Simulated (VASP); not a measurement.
NiO2:

```
Ni O
1.0
     2.40421   -1.38806    0.00140
     2.40421    1.38806    0.00140
    -1.58265    0.00000    4.62946
Ni O
1 2
Direct
  0.00000 0.00000 0.00000
  0.73335 0.73335 0.20300
  0.26665 0.26665 0.79700
```

Base run:

- Program: VASP 6.6.1
- Functional: r2SCAN
- Potentials or basis: VASP PAW PBE potentials, release 64 (Ni_sv_GW, O)
- Cutoff: 660 eV
- k mesh: 8 × 8 × 4
- Occupations: gaussian, width 0.1 eV
- Spin: no spin polarisation

Its results: band gap on the k mesh 1.46 eV, indirect (least direct gap 1.68 eV); pressure -0.4 GPa; largest force 0.046 eV/Å.

Problem. The run is repeated on the same cell with these changes: potentials or basis from VASP PAW PBE potentials, release 64 (Ni_sv_GW, O) to VASP PAW PBE potentials, release 64 (Ni, O); cutoff from 660 eV to 520 eV; further incar settings from ALGO = Normal; EDIFF = 1e-06; NBANDS = 22 to ALGO = Normal; EDIFF = 1e-07; NBANDS = 18; valence electrons from 30 to 22. What comes out?

Solution. Band gap on the k mesh 1.42 eV, indirect (least direct gap 1.63 eV); pressure 1.4 GPa; largest force 0.121 eV/Å.

Caveats: the PAW data sets were made with another functional, which shifts forces and pressure a little.

A k mesh can miss the band edges.

Run times: of two timed runs behind this (r2SCAN single point; inputs of 3 atoms), the shorter needed 1.9 min of wall time and the longer 2.8 min, on one MPI rank of Intel Xeon 6975P-C (Granite Rapids) or Intel Xeon Platinum 8259CL (Skylake/Cascade Lake). Launch command: `mpirun -np 1 vasp_std > vasp.out`. The hosts were shared with other jobs.
